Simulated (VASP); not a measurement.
MgSe: single point with PBE

MgSe:

```
Mg Se
1.0
    -0.06951    2.96350    2.96350
     2.96350   -0.06951    2.96350
     2.96350    2.96350   -0.06951
Mg Se
1 1
Direct
  0.99785 0.99785 0.99785
  0.25215 0.25215 0.25215
```

This cell differs from its parent crystal: epitaxial 111 strain +2.0%.

```
Program             : VASP 6.6.1
Task                : single point
Functional          : PBE
Potentials or basis : VASP PAW PBE potentials, release 64 (Mg, Se)
Cutoff              : 600 eV
k mesh              : 4 × 4 × 4
Occupations         : gaussian, width 0.01 eV
Spin                : no spin polarisation
```

```yaml
Pressure: 0.0 GPa
Largest_force: 0.006 eV/Å
Band_gap_on_the_k_mesh: 2.39 eV, direct
```

Forces in eV/Å, atoms in the order of the input:
```
Mg  -0.003 -0.003 -0.003
Se   0.003  0.003  0.003
```

Stress tensor (GPa, compression positive):
```
0.01 0.56 0.56
0.56 0.01 0.56
0.56 0.56 0.01
```

Levels at points of the mesh, in eV from the valence-band top:
```csv
k point,band 2,band 3,band 4,band 5,band 6,band 7
"(0.00, 0.00, 0.00)",-0.19,-0.19,0.00,2.39,6.78,6.78
"(0.50, 0.00, 0.00)",-3.27,-0.50,-0.39,4.05,6.72,6.92
"(0.50, 0.50, 0.00)",-2.99,-1.30,-1.10,3.31,4.73,10.26
"(0.50, 0.50, 0.50)",-3.19,-0.59,-0.59,3.86,6.58,6.58
```

Wall time 6.6 s on 1 thread of Intel(R) Xeon(R) 6975P-C (Granite Rapids) (shared host), peak memory 0.2 GiB.

Caveat: the k points lie up to 0.45 Å⁻¹ apart; the cell differs from its parent crystal (epitaxial 111 strain +2.0%).
